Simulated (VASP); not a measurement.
A run of VASP 6.6.1:

Contents of INCAR:

```
SYSTEM = Rb3SF
ALGO = Normal ; EDIFF = 1E-6
ENCUT = 600 ; GGA = CA
GGA_COMPAT = .FALSE. ; ISIF = 2
ISMEAR = 0 ; LASPH = .TRUE.
LCHARG = .FALSE. ; LREAL = .FALSE.
LWAVE = .FALSE. ; NBANDS = 28
NELM = 120 ; PREC = Accurate
SIGMA = 0.05
```

File KPOINTS:

```
k-points
0
G
  4 4 4
  0 0 0
```

POSCAR

```
Rb3SF
1.0
    5.2288939373      0.0000000000      0.0000000000
    0.0000000000      5.2288939373      0.0000000000
    0.0000000000      0.0000000000      5.2288939373
S F Rb
1 1 3
Direct
    0.0000000000      0.0000000000      0.0000000000
    0.5000000000      0.5000000000      0.5000000000
    0.5000000000      0.5000000000      0.0000000000
    0.5000000000      0.0000000000      0.5000000000
    0.0000000000      0.5000000000      0.5000000000
```

Potentials or basis: VASP PAW LDA potentials, release 64 (S, F, Rb_sv).

Run with:

```bash
$ cat potpaw_LDA.64/S/POTCAR potpaw_LDA.64/F/POTCAR potpaw_LDA.64/Rb_sv/POTCAR > POTCAR
$ mpirun -np 1 vasp_std > vasp.out
```

Hardware: 1 thread of Intel Xeon 8481C, on a shared host.

Estimate the wall time of this run.

Run time: 53 s on 1 thread of Intel Xeon 8481C, with other jobs on the host, peak memory 0.22 GiB. Counts: scf iterations 15, k points 10.
